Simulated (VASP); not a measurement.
## Ga3AsP2: single point with PBE0

Crystal: Ga3AsP2.

```
P Ga As
1.0
    -1.95202    5.85623    2.76077
     1.95202   -5.85623    2.76077
     1.95202    5.85623   -2.76077
P Ga As
2 3 1
Direct
  0.33291 0.00032 0.33259
  0.66773 0.00032 0.66741
  0.57338 0.74440 0.82898
  0.91542 0.74440 0.17102
  0.26134 0.76134 0.50000
  0.99922 0.99922 0.00000
```

```
Program             : VASP 6.6.1
Task                : single point
Functional          : PBE0
Potentials or basis : VASP PAW PBE potentials, release 64 (P, Ga_d, As)
Cutoff              : 520 eV
k mesh              : 4 × 4 × 4
Occupations         : gaussian, width 0.01 eV
Spin                : no spin polarisation
```

The pressure is 0.3 GPa and the largest force is 0.004 eV/Å. The band gap on the k mesh is 2.85 eV (least direct gap 2.93 eV).

Forces on the atoms (eV/Å):
```
P    0.000 -0.003 -0.002
P    0.000  0.003 -0.002
Ga   0.000 -0.001  0.001
Ga   0.000  0.001  0.001
Ga   0.000  0.000  0.003
As   0.000  0.000 -0.001
```

Stress tensor (GPa, compression positive):
```
 0.75  0.00  0.00
 0.00  0.08  0.00
 0.00  0.00 -0.03
```

Levels at points of the mesh, in eV from the valence-band top:
```
           k point  band 24  band 25  band 26  band 27  band 28  band 29  band 30  band 31
(0.00, 0.00, 0.00)    -2.03    -0.02    -0.01     0.00     2.93     3.66     4.03     5.35
(0.50, 0.00, 0.00)    -1.85    -1.77    -1.23    -1.07     2.88     4.05     4.28     5.62
(0.00, 0.50, 0.00)    -2.80    -2.64    -1.25    -1.23     2.88     5.35     5.41     5.90
(0.50, 0.50, 0.00)    -2.97    -2.94    -2.36    -2.10     2.85     3.14     5.06     5.08
(0.50, 0.50, 0.50)    -2.31    -2.22    -0.85    -0.34     2.87     3.12     4.53     4.77
```

Wall time 41 min on 4 MPI ranks on AMD EPYC 9R45 96-Core Processor (Zen 5) (shared host), peak memory 0.42 GiB a rank.

Caveat: the k points lie up to 0.42 Å⁻¹ apart; the PAW data sets were made with another functional, which shifts forces and pressure a little. A k mesh can miss the band edges.
